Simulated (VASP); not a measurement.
Set up this calculation in VASP 6.6.1, as the native input.

```yaml
Task: electric field gradients
Functional: LDA
Potentials_or_basis: VASP PAW LDA potentials, release 64 (La, Te)
Cutoff: 520 eV
k_mesh: 10 × 10 × 10
Occupations: fermi-dirac, width 0.08 eV
Spin: no spin polarisation
Dipole_correction: no
Further_INCAR_settings: ALGO = Normal; EDIFF = 1e-08; NBANDS = 16
```

The structure of LaTe lies in POSCAR:

```
LaTe
1.0
    0.0000000000      3.2110000000      3.2110000000
    3.2110000000      0.0000000000      3.2110000000
    3.2110000000      3.2110000000      0.0000000000
La Te
1 1
Direct
    0.0000000000      0.0000000000      0.0000000000
    0.5000000000      0.5000000000      0.5000000000
```

These files were run (other wordings do the same):

INCAR

```
PREC = Accurate
ENCUT = 520
EDIFF = 1E-8
ISMEAR = -1
SIGMA = 0.08
LREAL = False
LASPH = True
NELM = 80
ALGO = Normal
ISIF = 2
LWAVE = False
LCHARG = False
GGA = CA
LEFG = True
NBANDS = 16
```

KPOINTS

```
regular mesh
0
Gamma
  10 10 10
```

Potentials or basis: VASP PAW LDA potentials, release 64 (La, Te).

Command:

```sh
$ cat potpaw_LDA.64/La/POTCAR potpaw_LDA.64/Te/POTCAR > POTCAR
$ mpirun -np 1 vasp_std > vasp.out
```

It gave:

| Item | Value |
| --- | --- |
| Pressure | -2.1 GPa |
| Band gap on the k mesh | zero (an odd number of electrons rules out a gap without spin polarisation) |
| Largest electric field gradient by atom | under 0.05 V/Å² on every atom |

Caveat: spin-orbit coupling is left out, which moves the levels of the heavy elements; an odd number of electrons without spin polarisation forces a metal; a magnetic or distorted state may lie lower.

Wall time 2.1 min on 1 thread of Intel Xeon 8481C, with other jobs on the host, peak memory 0.22 GiB.
